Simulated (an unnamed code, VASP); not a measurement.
Bi2Se3 in VASP and in the unnamed code

File POSCAR:

```
Bi2Se3
1.0
    2.1333190761      1.2316723429     10.0469457031
   -2.1333190761      1.2316723429     10.0469457031
    0.0000000000     -2.4633446857     10.0469457031
Bi Se
2 3
Direct
    0.3966679840      0.3966679840      0.3966679840
    0.6033320160      0.6033320160      0.6033320160
    0.2200859926      0.2200859926      0.2200859926
    0.7799140074      0.7799140074      0.7799140074
    0.0000000000      0.0000000000      0.0000000000
```

Contents of INCAR.step1:

```
SYSTEM = Bi2Se3
ALGO = Normal ; EDIFF = 1E-4
ENCUT = 520 ; GGA = PE
ISMEAR = 0 ; LASPH = .TRUE.
LCHARG = .FALSE. ; LREAL = .FALSE.
LWAVE = .TRUE. ; NBANDS = 32
NELM = 80 ; PREC = Accurate
SIGMA = 0.01
```

File INCAR.step2:

```
SYSTEM = Bi2Se3
ALGO = Normal ; EDIFF = 1E-6
ENCUT = 520 ; ISIF = 2
ISMEAR = 0 ; ISTART = 1
LASPH = .TRUE. ; LCHARG = .TRUE.
LELF = .TRUE. ; LMIXTAU = .TRUE.
LREAL = .FALSE. ; LVHAR = .TRUE.
LWAVE = .FALSE. ; METAGGA = R2SCAN
NBANDS = 32 ; NELM = 80
PREC = Accurate ; SIGMA = 0.01
```

Contents of KPOINTS:

```
k-points
0
G
  8 8 8
  0 0 0
```

Input for the unnamed code:

```yaml
crystal:
  lattice:
    - [2.1333190761, 1.2316723429, 10.0469457031]
    - [-2.1333190761, 1.2316723429, 10.0469457031]
    - [0.0, -2.4633446857, 10.0469457031]
  atoms:
    - { symbol: Bi, position: [0.396667984, 0.396667984, 0.396667984] }
    - { symbol: Bi, position: [0.603332016, 0.603332016, 0.603332016] }
    - { symbol: Se, position: [0.2200859926, 0.2200859926, 0.2200859926] }
    - { symbol: Se, position: [0.7799140074, 0.7799140074, 0.7799140074] }
    - { symbol: Se, position: [0.0, 0.0, 0.0] }
kpoints:
  mp_grid: { grid: [8, 8, 8] }
  band_path:
    path:
      - [0.0, 0.0, 0.0]
      - [0.5, 0.5, 0.5]
      - [0.8233141803, 0.1766858197, 0.5]
      - [0.5, -0.1766858197, 0.1766858197]
      - [0.5, 0.0, 0.0]
      - [0.3383429098, -0.3383429098, 0.0]
      - [0.6616570902, 0.0, 0.3383429098]
      - [0.5, 0.0, 0.5]
    npoints: 1
hamiltonian:
  xc: r2scan
scf:
  occupations: { method: fixed }
  n_extra_bands: 5
output:
  forces: true
  stress: true
  eigenvalues: true
  write_density: true
  write_potential: true
  elf: true
  volumetric_format: npy
```

Change from the starting cell: hydrostatic strain +3.0%.

Alike in both runs: task single point; functional r2SCAN; k mesh 8 × 8 × 8; no spin polarisation.

```csv
,VASP,unnamed code
version,VASP 6.6.1,unnamed code
potentials or method,"VASP PAW PBE potentials, release 64 (Bi_d, Se)","plane waves, PAW"
plane-wave cutoff (eV),520,500
occupations,"gaussian, width 0.01 eV",fixed
valence electrons in the cell,48,78
```

|  | VASP | unnamed code | unnamed code less VASP |
| --- | --- | --- | --- |
| gap on the k mesh at the Fermi level (eV) | 0.76 | 0.76 | +0.005 |
| pressure (GPa) | -1.6 | -1.6 | -0.01 |
| traceless stress, the component that is largest in VASP (GPa) | 1.18 | 1.19 | +0.004 |
| rms of the force components (eV/Å) | 0.016 | 0.022 | +0.0057 |

VASP's potentials were made for PBE, not for r2SCAN. Atom by atom the forces differ by 0.006 eV/Å (rms over components). VASP's potentials hold 48 valence electrons a cell and the unnamed code's 78, so a difference there can come from the potentials and not from the codes.

Spin-orbit coupling is off throughout.

Cost of the runs:

|  | VASP | unnamed code |
| --- | --- | --- |
| wall time | not given | 23 s |
| run on | 1 core | 2 threads |
| processor | Intel Xeon Platinum 8559C (Emerald Rapids) | AMD EPYC 7R13 (Zen 3) |
| launch command | `mpirun -np 1 vasp_std > vasp.out` | `dft run input.yaml --threads 2 --pin off --max-ram 20275MiB --backend cpu --events-out ev --progress --plain --runs-dir out` |

Each time is that of a single run on a shared host, so it is rough. A run may also have computed things that aren't shown. The unnamed code was a development build.
